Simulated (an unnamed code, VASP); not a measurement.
## Two plane-wave programs on LiTa4O

Contents of INCAR:

```
PREC     = Accurate       # precision mode
ENCUT    = 600            # plane-wave cutoff, eV
EDIFF    = 1E-7           # SCF threshold, eV
ISMEAR   = 0              # smearing method
SIGMA    = 0.1            # smearing width, eV
LREAL    = F              # projectors in reciprocal space
LASPH    = T              # aspherical terms in the spheres
NELM     = 80             # most SCF steps
ALGO     = Normal         # electronic algorithm
ISIF     = 3              # what is computed and relaxed
LWAVE    = F              # write WAVECAR
LCHARG   = F              # write CHGCAR
GGA      = PE             # functional
IBRION   = 2              # ionic algorithm
NSW      = 90             # ionic steps
EDIFFG   = -0.04          # ionic threshold
```

KPOINTS

```
Automatic mesh
0
Gamma
  6 6 2
```

The input POSCAR:

```
LiTa4O
1.0
    2.8583504100      0.0000000000      0.0000000000
   -1.4291752000      2.4754040600      0.0000000000
    0.0000000000      0.0000000000     11.3282198900
Li Ta O
1 4 1
Direct
    0.0000000000      0.0000000000      0.5000000000
    0.6666666700      0.3333333300      0.6276410200
    0.0000000000      0.0000000000      0.8771510100
    0.0000000000      0.0000000000      0.1228489900
    0.6666666700      0.3333333300      0.3723589800
    0.6666666700      0.3333333300      0.0000000000
```

Input for the unnamed code:

```yaml
crystal:
  lattice:
    - [2.85835041, 0.0, 0.0]
    - [-1.4291752, 2.47540406, 0.0]
    - [0.0, 0.0, 11.32821989]
  atoms:
    - { symbol: Li, position: [0.0, 0.0, 0.5] }
    - { symbol: Ta, position: [0.66666667, 0.33333333, 0.62764102] }
    - { symbol: Ta, position: [0.0, 0.0, 0.87715101] }
    - { symbol: Ta, position: [0.0, 0.0, 0.12284899] }
    - { symbol: Ta, position: [0.66666667, 0.33333333, 0.37235898] }
    - { symbol: O, position: [0.66666667, 0.33333333, 0.0] }
basis:
  ecutwfc: 420
kpoints:
  mp_grid: { grid: [6, 6, 2] }
hamiltonian:
  xc: pbe
scf:
  occupations: { method: gaussian, width: 0.1 }
  lower_state_search: "off"
output:
  forces: true
  stress: true
  eigenvalues: true
relax:
  adjacent_minimum: "off"
  f_tol: 0.04
  max_steps: 70
  cell: { stress_tol: 0.4 }
```

Change from the starting cell: species swapped into the NbWSe4 type (P-6m2, No. 187).

Alike in both runs: task relaxation of cell and atoms; functional PBE; k mesh 6 × 6 × 2; occupations gaussian, width 0.1 eV; no spin polarisation.

|  | VASP | unnamed code |
| --- | --- | --- |
| version | VASP 6.6.1 | unnamed code |
| potentials or method | VASP PAW PBE potentials, release 64 (Li_sv, Ta_pv, O) | scalar-relativistic, plane waves, PAW |
| plane-wave cutoff (eV) | 600 | 420 |
| valence electrons in the cell | 53 | 61 |

```csv
,VASP,unnamed code,unnamed code less VASP
"gap on the k mesh at the Fermi level, each at its own relaxed structure (eV)",none,none,-
relaxed volume (Å³/atom),16.10,16.13,+0.032
relaxed length of the cell vector where the two differ most in proportion (Å),13.363,13.393,+0.0291
```

A gap of «none» marks a metal or a gap that the smearing closes. VASP's potentials hold 53 valence electrons a cell and the unnamed code's 61, so a difference there can come from the potentials and not from the codes.

The k mesh is coarse, so the values compare programs but aren't converged. Spin-orbit coupling is off throughout. Noted on VASP's run: the cutoff is under 1.25 times that of the potentials, so the pressure is a little rough; the volume moved by over 15 %.

Time and hardware:

|  | unnamed code | VASP |
| --- | --- | --- |
| wall time | 52 s | not given |
| run on | 1 thread | 1 core |
| processor | Arm Neoverse V2 | Intel Xeon 8259CL |
| launch command | `dft run input.yaml --threads 1 --pin off --max-ram 2560MiB --backend cpu --events-out ev --progress --plain --runs-dir out` | `mpirun -np 1 vasp_std > vasp.out` |

Each time is that of a single run on a host shared with other jobs, which can slow it. The unnamed code's time covers its whole relaxation, of 11 steps. The unnamed code was a development build. These times show the scale of the cost.
